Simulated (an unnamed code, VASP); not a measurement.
# Two plane-wave programs on W

```
W
1.0
    -1.56897    1.56897    1.56897
     1.56897   -1.56897    1.56897
     1.56897    1.56897   -1.56897
W
1
Direct
  0.00000 0.00000 0.00000
```

Alike in both runs: functional LDA; k mesh 8 × 8 × 8; occupations gaussian, width 0.1 eV; no spin polarisation.

The unnamed code relaxed the structure, and its values are those at the end. VASP's run is a single point on that final structure, the one shown.

|  | VASP | unnamed code |
| --- | --- | --- |
| version | VASP 6.6.1 | unnamed code |
| potentials or method | VASP PAW LDA potentials, release 64 (W_sv), cutoff 520 eV | scalar-relativistic, plane waves, PAW |
| valence electrons in the cell | 14 | 14 |

The unnamed code gave:

* gap on the k mesh at the Fermi level (eV): none
* pressure (GPa): 0.0

Problem. Estimate VASP's values.

Solution. gap on the k mesh at the Fermi level (eV): none; pressure (GPa): 1.9.

LDA's correlation is that of Perdew and Zunger in VASP and of Perdew and Wang (1992) in the unnamed code. A gap of «none» marks a metal or a gap that the smearing closes.

Neither program's run includes spin-orbit coupling.

How long it took:

- unnamed code: 1.1 s of wall time on 4 threads of an Arm Neoverse V1, started by `dft run input.yaml --threads 4 --pin off --max-ram 10240MiB --backend cpu --events-out ev --progress --plain --runs-dir out`.

Each time is that of a single run on a host shared with other jobs, which can slow it. The unnamed code's time covers its whole relaxation, of 5 steps. The unnamed code was a development build.
